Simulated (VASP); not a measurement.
The system is Sb3P2.

```
Sb P
1.0
     1.95367    1.12795    9.05625
    -1.95367    1.12795    9.05625
     0.00000   -2.25590    9.05625
Sb P
3 2
Direct
  0.00000 0.00000 0.00000
  0.20950 0.20950 0.20950
  0.79050 0.79050 0.79050
  0.40000 0.40000 0.40000
  0.60000 0.60000 0.60000
```

```yaml
Program: VASP 6.6.1
Task: relaxation of cell and atoms
Functional: PBE
Potentials_or_basis: VASP PAW PBE potentials, release 64 (Sb, P)
Cutoff: 600 eV
k_mesh: 6 × 6 × 6
Occupations: gaussian, width 0.1 eV
Spin: no spin polarisation
```

At the start: pressure 0.0 GPa; volume 23.95 Å³/atom.

How do energy, volume and symmetry change on relaxing?

Over 15 steps the energy falls by 24.8 meV/atom and the volume is 23.70 Å³/atom (-1.0 %); space group R-3m (No. 166, to 0.1 Å) before and after.

The path:
| step | energy change (eV) | largest force (eV/Å) | pressure (GPa) | volume (Å³) |
| --- | --- | --- | --- | --- |
| 1 | 0.0000 | 0.4194 | 0.04 | 119.74 |
| 2 | -0.0219 | 0.2906 | -0.29 | 119.85 |
| 3 | -0.0368 | 0.0981 | -0.83 | 120.06 |
| 4 | -0.0465 | 0.0552 | 0.63 | 117.52 |
| 5 | -0.0467 | 0.0599 | 0.46 | 117.80 |
| 6 | -0.0607 | 0.0315 | 0.48 | 117.93 |
| 7 | -0.0981 | 0.2078 | 0.18 | 118.17 |
| 8 | 0.0248 | 0.5972 | 0.40 | 118.00 |
| 9 | -0.1034 | 0.2347 | 0.15 | 118.21 |
| 10 | -0.1102 | 0.2258 | -0.24 | 118.88 |
| 11 | -0.1102 | 0.2265 | -0.20 | 118.81 |
| 12 | -0.1190 | 0.1412 | 0.16 | 118.19 |
| 13 | -0.1218 | 0.0573 | 0.55 | 117.58 |
| 14 | -0.1223 | 0.0521 | -0.52 | 119.34 |
| 15 | -0.1241 | 0.0258 | -0.02 | 118.50 |

Final structure:
```
CELL_PARAMETERS angstrom
2.02050 1.16654 8.37940
-2.02050 1.16654 8.37940
0.00000 -2.33308 8.37940
ATOMIC_POSITIONS crystal
Sb 0.00000 0.00000 0.00000
Sb 0.20576 0.20576 0.20576
Sb 0.79424 0.79424 0.79424
P 0.39677 0.39677 0.39677
P 0.60323 0.60323 0.60323
```

Caveat: an odd number of electrons without spin polarisation forces a metal; a magnetic or distorted state may lie lower.

Run time: the PBE cell relaxation behind this (5 atoms in its input) took 45 min of wall time on one MPI rank of Intel Xeon Platinum 8559C (Emerald Rapids). The command was `mpirun -np 1 vasp_std > vasp.out`. The host was shared, so the time is rough.
